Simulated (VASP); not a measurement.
# NaHF2 (R-3m) in VASP: notebook

NaHF2 is run at these levels: PBEsol+D3(BJ); tasks: single point.

All numbers are computed with VASP 6.6.1; they aren't measurements. Logs are shortened: lines on timing, memory, paths and dates and some standing lists are left out, and cuts for length are marked.

## Step 1: The cell of the first run

The structure is trigonal, space group R-3m (No. 166). The conventional cell has a = 3.588 Å, b = 3.588 Å, c = 13.707 Å, α = 90.00°, β = 90.00°, γ = 120.00°. Na (site symmetry -3m) has 6 F at 2.37 Å and 6 H at 3.08 Å within 3.1 Å. H (site symmetry -3m) has 2 F at 1.14 Å within 1.5 Å. Within 1.5 Å of F (site symmetry 3m) lie 1 H at 1.14 Å.

## Step 2: Single point, PBEsol+D3(BJ)

Contents of INCAR:

```
SYSTEM = NaHF2
  ALGO = Normal
  EDIFF = 1E-6
  ENCUT = 520
  GGA = PS
  ISIF = 2
  ISMEAR = 0
  IVDW = 12
  LASPH = .True.
  LCHARG = .True.
  LELF = .True.
  LREAL = .False.
  LVHAR = .True.
  LWAVE = .False.
  NBANDS = 19
  NELM = 60
  PREC = Accurate
  SIGMA = 0.05
```

Contents of KPOINTS:

```
k-points
0
Gamma
  9 9 9
  0 0 0
```

Contents of POSCAR:

```
NaHF2
1.0
    1.7938500000      1.0356797804      4.5691544269
   -1.7938500000      1.0356797804      4.5691544269
    0.0000000000     -2.0713595608      4.5691544269
Na H F
1 1 2
Direct
    0.0000000000      0.0000000000      0.0000000000
    0.5000000000      0.5000000000      0.5000000000
    0.4168825606      0.4168825606      0.4168825606
    0.5831174394      0.5831174394      0.5831174394
```

Potentials or basis: VASP PAW PBE potentials, release 64 (Na_pv, H, F).

Launch:

```bash
$ cat potpaw_PBE.64/Na_pv/POTCAR potpaw_PBE.64/H/POTCAR potpaw_PBE.64/F/POTCAR > POTCAR
$ mpirun -np 1 vasp_std > vasp.out
```

OUTCAR:

```text
SYSTEM = NaHF2
   EDIFF = 1E-6
   ENCUT = 520
   GGA = PS
   ISIF = 2
   ISMEAR = 0
   IVDW = 12
   LASPH = .True.
   LREAL = .False.
   NELM = 60
   PREC = Accurate
 IVDW          = 12

 ion  position               nearest neighbor table
   1  0.000  0.000  0.000-
   2  0.500  0.500  0.500-   3 1.14   4 1.14
   3  0.417  0.417  0.417-   2 1.14
   4  0.583  0.583  0.583-   2 1.14

  LATTYP: Found a trigonal (rhomboedric) cell.
 ALAT       =     5.0167422305
 COS(alpha) =     0.7442835468

  Lattice vectors:

 A1 = (   1.7938500000,   1.0356797804,   4.5691544269)
 A2 = (  -1.7938500000,   1.0356797804,   4.5691544269)
 A3 = (   0.0000000000,  -2.0713595608,   4.5691544269)

Analysis of symmetry for initial positions (statically):
=====================================================================
 Subroutine PRICEL returns:
 Original cell was already a primitive cell.

 Routine SETGRP: Setting up the symmetry group for a
 trigonal (rhombohedral) supercell.

 Subroutine GETGRP returns: Found 12 space group operations
 (whereof 12 operations were pure point group operations)
 out of a pool of 12 trial point group operations.

The static configuration has the point symmetry D_3d.

Analysis of symmetry for dynamics (positions and initial velocities):
=====================================================================
 Subroutine PRICEL returns:
 Original cell was already a primitive cell.

 Routine SETGRP: Setting up the symmetry group for a
 trigonal (rhombohedral) supercell.

 Subroutine GETGRP returns: Found 12 space group operations
 (whereof 12 operations were pure point group operations)
 out of a pool of 12 trial point group operations.

The dynamic configuration has the point symmetry D_3d.

 Subroutine INISYM returns: Found 12 space group operations
 (whereof 12 operations are pure point group operations),
 and found     1 'primitive' translations

----------------------------------------------------------------------------------------

                                     Primitive cell

  volume of cell :      50.9329

  direct lattice vectors                    reciprocal lattice vectors
     1.793850000  1.035679780  4.569154427     0.278730106  0.160924902  0.072952959
    -1.793850000  1.035679780  4.569154427    -0.278730106  0.160924902  0.072952959
     0.000000000 -2.071359561  4.569154427     0.000000000 -0.321849803  0.072952959

  length of vectors
     5.016742230  5.016742230  5.016742230     0.330014287  0.330014287  0.330014287

  position of ions in fractional coordinates (direct lattice)
     0.000000000  0.000000000  0.000000000
     0.500000000  0.500000000  0.500000000
     0.416882561  0.416882561  0.416882561
     0.583117439  0.583117439  0.583117439

  ion indices of the primitive-cell ions
   primitive index   ion index
                 1           1
                 2           2
                 3           3
                 4           4

----------------------------------------------------------------------------------------

 KPOINTS: k-points

Automatic generation of k-mesh.
 Grid dimensions read from file:
 generate k-points for:    9    9    9

 Generating k-lattice:

  Cartesian coordinates                     Fractional coordinates (reciprocal lattice)
     0.030970012  0.017880545  0.008105884     0.111111111  0.000000000  0.000000000
    -0.030970012  0.017880545  0.008105884     0.000000000  0.111111111  0.000000000
     0.000000000 -0.035761089  0.008105884     0.000000000  0.000000000  0.111111111

  Length of vectors
     0.036668254  0.036668254  0.036668254

  Shift w.r.t. Gamma in fractional coordinates (k-lattice)
     0.000000000  0.000000000  0.000000000

 Subroutine IBZKPT returns following result:
 ===========================================

 Found     85 irreducible k-points:

 Following reciprocal coordinates:
            Coordinates               Weight
  0.000000  0.000000  0.000000      1.000000
  0.111111  0.000000  0.000000      6.000000
  0.222222 -0.000000  0.000000      6.000000
  0.333333  0.000000  0.000000      6.000000
  0.444444 -0.000000  0.000000      6.000000
  0.111111  0.111111  0.000000      6.000000
[... 16 lines left out ...]
 -0.333333  0.333333  0.000000      6.000000
  0.444444  0.444444  0.000000      6.000000
 [... further k-points ...]
   k-points           NKPTS =     85   k-points in BZ     NKDIM =     85   number of bands    NBANDS=     19
   number of dos      NEDOS =    301   number of ions     NIONS =      4
   total plane-waves  NPLWV =  64000
   dimension x,y,z NGX =    40 NGY =   40 NGZ =   40
   dimension x,y,z NGXF=    80 NGYF=   80 NGZF=   80
   ions per type =               1   1   2
   NGX,Y,Z   is equivalent  to a cutoff of  13.26, 13.26, 13.26 a.u.
   NGXF,Y,Z  is equivalent  to a cutoff of  26.51, 26.51, 26.51 a.u.
 SYSTEM =  NaHF2
   PREC   = accura    normal or accurate (medium, high low for compatibility)
   ISTART =      0    job   : 0-new  1-cont  2-samecut
   ICHARG =      2    charge: 1-file 2-atom 10-const
   ISPIN  =      1    spin polarized calculation?
   LNONCOLLINEAR =      F non collinear calculations
   LSORBIT =      F    spin-orbit coupling
   LASPH  =      T    aspherical Exc in radial PAW
   ENCUT  =  520.0 eV  38.22 Ry    6.18 a.u.   9.33  9.33  9.33*2*pi/ulx,y,z
   NELM   =     60;   NELMIN=  2; NELMDL= -5     # of ELM steps
   EDIFF  = 0.1E-05   stopping-criterion for ELM
   LREAL  =      F    real-space projection
[... 7 lines left out ...]
   TEBEG  =    0.0;   TEEND  =   0.0 temperature during run
   PSTRESS=    0.0 pullay stress
   NELECT =      22.0000    total number of electrons
   NUPDOWN=      -1.0000    fix difference up-down
   EMIN   =  10.00;   EMAX   =-10.00  energy-range for DOS
   EFERMI =   0.00;   METHOD = LEGACY
   ISMEAR =     0;   SIGMA  =   0.05  broadening in eV -4-tet -1-fermi 0-gaus
   EFERMI_NEDOS =   21; number of points for ismear=-14 and -15
   IALGO  =     38    algorithm
   IMIX   =      4    mixing-type and parameters
     AMIX     =   0.40;   BMIX     =  1.00
     AMIX_MAG =   1.60;   BMIX_MAG =  1.00
  volume/ion in A,a.u.               =      12.73        85.93
  Fermi-wavevector in a.u.,A,eV,Ry     =   1.237512  2.338559 20.836458  1.531436
  Thomas-Fermi vector in A             =   2.372076
   LORBIT       =      0    0 simple, 1 ext, 2 COOP (PROOUT), +10 PAW based schemes
   GGA     = PS    functional components
   LHFCALC =     F    Hartree Fock is set to
   AEXX    =    0.0000 exact exchange contribution
   IVDW    =    12    specifies the selected vdW correction
   LEPSILON=     F    determine dielectric tensor
   LRPA    =     F    only Hartree local field effects (RPA)
 non-spin polarized calculation
 Gauss-broadening in eV      SIGMA  =   0.05
  energy-cutoff  :      520.00
  volume of cell :       50.93
 maximum number of plane-waves:      1389
 NGX is ok and might be reduce to    40

 number of electron      22.0000004 magnetization

 Free energy of the ion-electron system (eV)
  ---------------------------------------------------
  ext. energy  EPLUGINS =         0.00000000
  ---------------------------------------------------
  free energy    TOTEN  =       -17.68699244 eV

  energy without entropy =      -17.68699244  energy(sigma->0) =      -17.68699244

 E-fermi :  -3.8980     XC(G=0):  -7.8821

 val. band max:       -4.1652965304   @ k =   0.4444   0.4444   0.4444
 cond. band min:       2.5378182922   @ k =   0.0000   0.0000   0.0000
 fundamental gap:      6.7031148227
 Fermi energy:        -3.8980079487

 k-point     1 :       0.0000    0.0000    0.0000
  band No.  band energies     occupation
      1     -24.4961      2.00000
      2     -23.3963      2.00000
      3     -22.6431      2.00000
      4     -22.6431      2.00000
      5     -22.4559      2.00000
      6      -8.9993      2.00000
[... 11 lines left out ...]
     18      16.0175      0.00000
     19      16.0175      0.00000

 k-point     2 :       0.1111    0.0000    0.0000
  band No.  band energies     occupation
      1     -24.4982      2.00000
      2     -23.3775      2.00000
      3     -22.6446      2.00000
      4     -22.6353      2.00000
      5     -22.4765      2.00000
      6      -8.9654      2.00000
[... 11 lines left out ...]
     18      15.2228      0.00000
     19      15.7823      0.00000

 k-point     3 :       0.2222   -0.0000    0.0000
  band No.  band energies     occupation
      1     -24.5026      2.00000
      2     -23.3255      2.00000
      3     -22.6485      2.00000
      4     -22.6174      2.00000
      5     -22.5313      2.00000
      6      -8.8774      2.00000
[... 11 lines left out ...]
     18      14.3342      0.00000
     19      15.3558      0.00000

 k-point     4 :       0.3333    0.0000    0.0000
  band No.  band energies     occupation
      1     -24.5072      2.00000
      2     -23.2554      2.00000
      3     -22.6528      2.00000
      4     -22.6275      2.00000
      5     -22.5744      2.00000
      6      -8.7734      2.00000
[... 11 lines left out ...]
     18      14.4062      0.00000
     19      15.0223      0.00000

 k-point     5 :       0.4444   -0.0000    0.0000
  band No.  band energies     occupation
      1     -24.5106      2.00000
      2     -23.1990      2.00000
      3     -22.6808      2.00000
      4     -22.6557      2.00000
      5     -22.5668      2.00000
      6      -8.7030      2.00000
[... 11 lines left out ...]
     18      14.4430      0.00000
     19      14.8520      0.00000
[... 334 lines left out ...]
      2     -23.4531      2.00000
      3     -22.6824      2.00000
      4     -22.6454      2.00000
      5     -22.4233      2.00000
      6      -8.6196      2.00000
[... 11 lines left out ...]
     18      14.6341      0.00000
     19      15.5664      0.00000

 k-point    22 :      -0.4444    0.3333    0.0000
  band No.  band energies     occupation
      1     -24.4163      2.00000
      2     -23.4375      2.00000
      3     -22.6885      2.00000
      4     -22.6300      2.00000
      5     -22.4405      2.00000
      6      -8.5971      2.00000
[... 11 lines left out ...]
     18      15.0018      0.00000
     19      15.9042      0.00000

 k-point    23 :      -0.3333    0.3333    0.0000
  band No.  band energies     occupation
      1     -24.4407      2.00000
      2     -23.3834      2.00000
      3     -22.6888      2.00000
      4     -22.6109      2.00000
      5     -22.4855      2.00000
      6      -8.6192      2.00000
[... 11 lines left out ...]
     18      14.7653      0.00000
     19      15.5017      0.00000

 k-point    24 :       0.4444    0.4444    0.0000
  band No.  band energies     occupation
      1     -24.3839      2.00000
      2     -23.5051      2.00000
      3     -22.6879      2.00000
      4     -22.6559      2.00000
      5     -22.3844      2.00000
      6      -8.5842      2.00000
[... 11 lines left out ...]
     18      15.3694      0.00000
     19      15.5886      0.00000

 [... further k-points ...]

------------------------ aborting loop because EDIFF is reached ----------------------------------------

 Edisp (eV)   -0.26037

 E8    (eV) :    -0.1553

  FORCE on cell =-STRESS in cart. coord.  units (eV):
  Direction    XX          YY          ZZ          XY          YZ          ZX
  --------------------------------------------------------------------------------------
  -------------------------------------------------------------------------------------
  Total      -0.88792    -0.88792    -0.20338     0.00000     0.00000     0.00000
  in kB     -27.93085   -27.93085    -6.39767     0.00000     0.00000     0.00000
  external pressure =      -20.75 kB  Pullay stress =        0.00 kB

 VOLUME and BASIS-vectors are now :
 -----------------------------------------------------------------------------
  energy-cutoff  :      520.00
  volume of cell :       50.93
      direct lattice vectors                 reciprocal lattice vectors
     1.793850000  1.035679780  4.569154427     0.278730106  0.160924902  0.072952959
    -1.793850000  1.035679780  4.569154427    -0.278730106  0.160924902  0.072952959
     0.000000000 -2.071359561  4.569154427     0.000000000 -0.321849803  0.072952959

 POSITION                                       TOTAL-FORCE (eV/Angst)
 -----------------------------------------------------------------------------------
      0.00000      0.00000      0.00000        -0.000000      0.000000      0.000000
      0.00000      0.00000      6.85373         0.000000     -0.000000      0.000000
      0.00000      0.00000      5.71440        -0.000000      0.000000     -0.245270
      0.00000      0.00000      7.99306        -0.000000      0.000000      0.245270
 -----------------------------------------------------------------------------------
    total drift:                               -0.000000     -0.000000     -0.000000

  FREE ENERGIE OF THE ION-ELECTRON SYSTEM (eV)
  ---------------------------------------------------
  free  energy   TOTEN  =       -17.9473631078 eV

  energy  without entropy=      -17.9473631078  energy(sigma->0) =      -17.94736311
```

It took 2.3 min on 1 thread of Oxide Virtual Turin-like, shared host; peak memory 0.25 GiB.

Results:

- Free energy: -17.9474 eV
- Pressure: -2.1 GPa
- Largest force: 0.245 eV/Å
- Band gap on the k mesh: 6.70 eV (least direct gap 6.83 eV)
- Dispersion energy per atom: -0.065 eV

Forces on the atoms (eV/Å):
```
Na   0.000  0.000  0.000
H    0.000  0.000  0.000
F    0.000  0.000 -0.245
F    0.000  0.000  0.245
```

Caveat: the PAW data sets were made with another functional, which shifts forces and pressure a little.

## Step 3: Single point, PBEsol+D3(BJ)

This run uses another cell than the first one, of 12.85 Å³/atom.

Contents of INCAR:

```
SYSTEM = NaHF2
PREC = Accurate
ENCUT = 520
EDIFF = 1E-6
ISMEAR = 0
SIGMA = 0.05
LREAL = .FALSE.
LASPH = .TRUE.
NELM = 60
ALGO = Normal
ISIF = 2
LWAVE = .FALSE.
LCHARG = .FALSE.
GGA = PS
IVDW = 12
NBANDS = 19
```

Contents of KPOINTS:

```
Automatic mesh
0
G
  9 9 9
  0 0 0
```

Contents of POSCAR:

```
NaHF2
1.0
    1.6339000000      0.9433326048      5.5561000000
   -1.6339000000      0.9433326048      5.5561000000
    0.0000000000     -1.8866652097      5.5561000000
Na H F
1 1 2
Direct
    0.0000000000      0.0000000000      0.0000000000
    0.5000000000      0.5000000000      0.5000000000
    0.4168825606      0.4168825606      0.4168825606
    0.5831174394      0.5831174394      0.5831174394
```

Potentials or basis: VASP PAW PBE potentials, release 64 (Na_pv, H, F).

Launch:

```bash
$ cat potpaw_PBE.64/Na_pv/POTCAR potpaw_PBE.64/H/POTCAR potpaw_PBE.64/F/POTCAR > POTCAR
$ mpirun -np 1 vasp_std > vasp.out
```

OUTCAR:

```text
SYSTEM = NaHF2
   PREC = Accurate
   ENCUT = 520
   EDIFF = 1E-6
   ISMEAR = 0
   LREAL = .FALSE.
   LASPH = .TRUE.
   NELM = 60
   ISIF = 2
   GGA = PS
   IVDW = 12
 IVDW          = 12

 ion  position               nearest neighbor table
   1  0.000  0.000  0.000-   4 2.34   3 2.34   4 2.34   4 2.34   3 2.34   3 2.34
   2  0.500  0.500  0.500-   3 1.39   4 1.39
   3  0.417  0.417  0.417-   2 1.39   1 2.34   1 2.34   1 2.34
   4  0.583  0.583  0.583-   2 1.39   1 2.34   1 2.34   1 2.34

  LATTYP: Found a trigonal (rhomboedric) cell.
 ALAT       =     5.8676871784
 COS(alpha) =     0.8449231266

  Lattice vectors:

 A1 = (   1.6339000000,   0.9433326048,   5.5561000000)
 A2 = (  -1.6339000000,   0.9433326048,   5.5561000000)
 A3 = (   0.0000000000,  -1.8866652097,   5.5561000000)

Analysis of symmetry for initial positions (statically):
=====================================================================
 Subroutine PRICEL returns:
 Original cell was already a primitive cell.

 Routine SETGRP: Setting up the symmetry group for a
 trigonal (rhombohedral) supercell.

[... 172 lines left out ...]

 val. band max:       -4.0309623081   @ k =   0.4444   0.4444   0.4444
 cond. band min:       1.4661787730   @ k =   0.0000   0.0000   0.0000
 fundamental gap:      5.4971410812
 Fermi energy:        -3.8089232155

 k-point     1 :       0.0000    0.0000    0.0000
  band No.  band energies     occupation
      1     -23.6020      2.00000
      2     -23.5838      2.00000
      3     -22.8924      2.00000
      4     -22.8924      2.00000
      5     -22.4693      2.00000
      6      -7.9646      2.00000
[... 505 lines left out ...]
      6      -7.4230      2.00000
[... 11 lines left out ...]
     18      15.3770      0.00000
     19      15.6711      0.00000

 [... further k-points ...]

------------------------ aborting loop because EDIFF is reached ----------------------------------------

 Edisp (eV)   -0.26015

 E8    (eV) :    -0.1535

  FORCE on cell =-STRESS in cart. coord.  units (eV):
  Direction    XX          YY          ZZ          XY          YZ          ZX
  --------------------------------------------------------------------------------------
  -------------------------------------------------------------------------------------
  Total       0.08651     0.08651   -10.42588     0.00000     0.00000    -0.00000
  in kB       2.69738     2.69738  -325.09593     0.00000     0.00000    -0.00000
  external pressure =     -106.57 kB  Pullay stress =        0.00 kB

 VOLUME and BASIS-vectors are now :
 -----------------------------------------------------------------------------
  energy-cutoff  :      520.00
  volume of cell :       51.38
      direct lattice vectors                 reciprocal lattice vectors
     1.633900000  0.943332605  5.556100000     0.306016280  0.176678582  0.059994121
    -1.633900000  0.943332605  5.556100000    -0.306016280  0.176678582  0.059994121
     0.000000000 -1.886665210  5.556100000     0.000000000 -0.353357163  0.059994121

 POSITION                                       TOTAL-FORCE (eV/Angst)
 -----------------------------------------------------------------------------------
      0.00000      0.00000      0.00000         0.000000      0.000000     -0.000000
      0.00000     -0.00000      8.33415         0.000000      0.000000     -0.000000
      0.00000     -0.00000      6.94872         0.000000     -0.000000      2.509824
      0.00000     -0.00000      9.71958         0.000000      0.000000     -2.509824
 -----------------------------------------------------------------------------------
    total drift:                                0.000000     -0.000000     -0.000000

  FREE ENERGIE OF THE ION-ELECTRON SYSTEM (eV)
  ---------------------------------------------------
  free  energy   TOTEN  =       -16.8432667233 eV

  energy  without entropy=      -16.8432667233  energy(sigma->0) =      -16.84326672
```

stdout:

```text
POSCAR found type information on POSCAR NaH F
 POSCAR found :  3 types and       4 ions
 scaLAPACK will be used
 -----------------------------------------------------------------------------
|                                                                             |
|                                                                             |
|     You enforced a specific xc type in the INCAR file but a different       |
|     I HOPE YOU KNOW WHAT YOU ARE DOING!                                     |
|                                                                             |
 -----------------------------------------------------------------------------

 LDA part: xc-table for (Slater+PW92), standard interpolation
 POSCAR, INCAR and KPOINTS ok, starting setup
 FFT: planning ... GRIDC
 FFT: planning ... GRID_SOFT
 FFT: planning ... GRID
 WAVECAR not read
 entering main loop
```

Wall time 4.7 min (1 thread of Oxide Virtual Turin-like, shared host); peak memory 0.32 GiB.

What came out:

| Quantity | Value |
| --- | --- |
| Free energy | -16.8433 eV |
| Pressure | -10.7 GPa |
| Largest force | 2.510 eV/Å |
| Band gap on the k mesh | 5.50 eV (least direct gap 5.60 eV) |
| Dispersion energy per atom | -0.065 eV |

Forces on the atoms (eV/Å):
```
Na   0.000  0.000  0.000
H    0.000  0.000  0.000
F    0.000  0.000  2.510
F    0.000  0.000 -2.510
```

Caveat: the stress differs along the axes, from -33 to 0 GPa; the PAW data sets were made with another functional, which shifts forces and pressure a little. A k mesh can miss the band edges.
